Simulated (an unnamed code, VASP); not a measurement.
**Be2S in VASP and in the unnamed code**

```
CELL_PARAMETERS angstrom
-2.77209 2.77209 2.16596
2.77209 -2.77209 2.16596
2.77209 2.77209 -2.16596
ATOMIC_POSITIONS crystal
Be 0.28755 0.17900 0.43727
Be 0.85028 0.28755 0.10855
Be 0.74173 0.85028 0.56273
Be 0.17900 0.74173 0.89145
S 0.74053 0.74053 0.00000
S 0.20092 0.20092 0.00000
```

Alike in both runs: task relaxation of cell and atoms; functional PBE; k mesh 6 × 6 × 6; occupations gaussian, width 0.1 eV; no spin polarisation.

|  | VASP | unnamed code |
| --- | --- | --- |
| version | VASP 6.6.1 | unnamed code |
| potentials or method | VASP PAW PBE potentials, release 64 (Be, S), cutoff 600 eV | scalar-relativistic, plane waves, PAW |
| valence electrons in the cell | 20 | 20 |

VASP gave:

| Item | Value |
| --- | --- |
| gap on the k mesh at the Fermi level, each at its own relaxed structure (eV) | none |
| relaxed volume (Å³/atom) | 14.11 |
| relaxed cell length with the largest relative difference (Å) | 5.187 |

Question: Estimate the unnamed code's values.

Answer: gap on the k mesh at the Fermi level, each at its own relaxed structure (eV): none; relaxed volume (Å³/atom): 11.15; relaxed cell length with the largest relative difference (Å): 4.542.

A gap of «none» marks a metal or a gap that the smearing closes. One of these differences is far larger than is usual between the two programs; its cause wasn't traced.

Noted on VASP's run: the volume moved by over 15 %.

Run times:

|  | VASP | unnamed code |
| --- | --- | --- |
| wall time | not given | 66 s |
| run on | 1 core | 1 thread |
| processor | Intel Xeon 6975P-C (Granite Rapids) | Arm Neoverse V2 |
| launch command | `mpirun -np 1 vasp_std > vasp.out` | `dft run input.yaml --threads 1 --pin off --max-ram 2560MiB --backend cpu --events-out ev --progress --plain --runs-dir out` |

Each time is that of a single run on a host shared with other jobs, which can slow it. The unnamed code's time covers its whole relaxation, of 17 steps. The unnamed code was a development build.
